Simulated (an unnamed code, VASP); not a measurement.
**Ga4As3P in VASP and in the unnamed code**

```
Ga P As
1.0
     3.88492    0.00000    0.00000
     0.00000    3.88492    0.00000
     0.00000    0.00000   10.98821
Ga P As
4 1 3
Direct
  0.50000 0.00000 0.62500
  0.00000 0.50000 0.87500
  0.50000 0.00000 0.12500
  0.00000 0.50000 0.37500
  0.00000 0.00000 0.50000
  0.00000 0.00000 0.00000
  0.50000 0.50000 0.25000
  0.50000 0.50000 0.75000
```

Alike in both runs: task single point; functional PBE; k mesh 4 × 4 × 2; occupations gaussian, width 0.1 eV; no spin polarisation.

|  | VASP | unnamed code |
| --- | --- | --- |
| version | VASP 6.6.1 | unnamed code |
| potentials or method | VASP PAW PBE potentials, release 64 (Ga_d, P, As) | scalar-relativistic, plane waves, PAW |
| plane-wave cutoff (eV) | 520 | 420 |
| valence electrons in the cell | 72 | 102 |

VASP gave:

| Quantity | Value |
| --- | --- |
| gap on the k mesh at the Fermi level (eV) | 1.29 |
| least direct gap on the mesh (eV) | 1.29 |
| pressure (GPa) | 8.8 |
| traceless stress, the component that is largest in VASP (GPa) | -0.80 |
| rms of the force components (eV/Å) | 0.246 |

Task: Estimate the unnamed code's values.

Result: gap on the k mesh at the Fermi level (eV): 1.29; least direct gap on the mesh (eV): 1.29; pressure (GPa): 8.6; traceless stress, the component that is largest in VASP (GPa): -0.80; rms of the force components (eV/Å): 0.240.

Atom by atom the forces differ by 0.007 eV/Å (rms over components). The functional is the same, so the differences come from potentials, cutoffs and numerics. VASP's potentials hold 72 valence electrons a cell and the unnamed code's 102, so a difference there can come from the potentials and not from the codes.

Time and hardware:

|  | VASP | unnamed code |
| --- | --- | --- |
| wall time | not given | 2.9 s |
| run on | 1 core | 1 thread |
| processor | Intel Xeon 6975P-C (Granite Rapids) | AMD EPYC 9R45 (Zen 5) |
| launch command | `mpirun -np 1 vasp_std > vasp.out` | `dft run input.yaml --threads 1 --pin off --max-ram 2560MiB --backend cpu --events-out ev --progress --plain --runs-dir out` |

Each run was timed once on a shared host, so it is rough. A time includes anything else that the run computed. The unnamed code was a development build. These times show the scale of the cost.
